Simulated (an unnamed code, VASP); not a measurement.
**One calculation of BaW, two programs**

```
Ba W
1.0
     4.36010    0.00000    0.00000
    -2.18005    3.77596    0.00000
     0.00000    0.00000    9.98878
Ba W
3 3
Direct
  0.71980 0.00000 0.66667
  0.00000 0.71980 0.33333
  0.28020 0.28020 0.00000
  0.48890 0.00000 0.16667
  0.00000 0.48890 0.83333
  0.51110 0.51110 0.50000
```

Alike in both runs: task single point; functional PBE; k mesh 6 × 6 × 2; occupations gaussian, width 0.1 eV; no spin polarisation.

|  | VASP | unnamed code |
| --- | --- | --- |
| version | VASP 6.6.1 | unnamed code |
| potentials or method | VASP PAW PBE potentials, release 64 (Ba_sv, W_sv) | scalar-relativistic, plane waves, PAW |
| plane-wave cutoff (eV) | 520 | 420 |
| valence electrons in the cell | 72 | 72 |

```tsv
	VASP	unnamed code	unnamed code less VASP
gap on the k mesh at the Fermi level (eV)	none	none	-
pressure (GPa)	16.9	12.7	-4.20
traceless stress, the component that is largest in VASP (GPa)	0.33	-1.05	-1.379
rms of the force components (eV/Å)	1.495	1.190	-0.3049
```

Atom by atom the forces differ by 0.314 eV/Å (rms over components). A gap of «none» marks a metal or a gap that the smearing closes. With one functional, cell and mesh, what is left measures potentials, basis and numerics.

Spin-orbit coupling is off throughout.

Time and hardware:

|  | VASP | unnamed code |
| --- | --- | --- |
| wall time | not given | 10 s |
| run on | 1 core | 1 thread |
| processor | Intel Xeon 6975P-C (Granite Rapids) | Arm Neoverse V2 |
| launch command | `mpirun -np 1 vasp_std > vasp.out` | `dft run input.yaml --threads 1 --pin off --max-ram 2560MiB --backend cpu --events-out ev --progress --plain --runs-dir out` |

Each time is that of a single run on a host shared with other jobs, which can slow it. A time includes anything else that the run computed. The unnamed code was a development build.
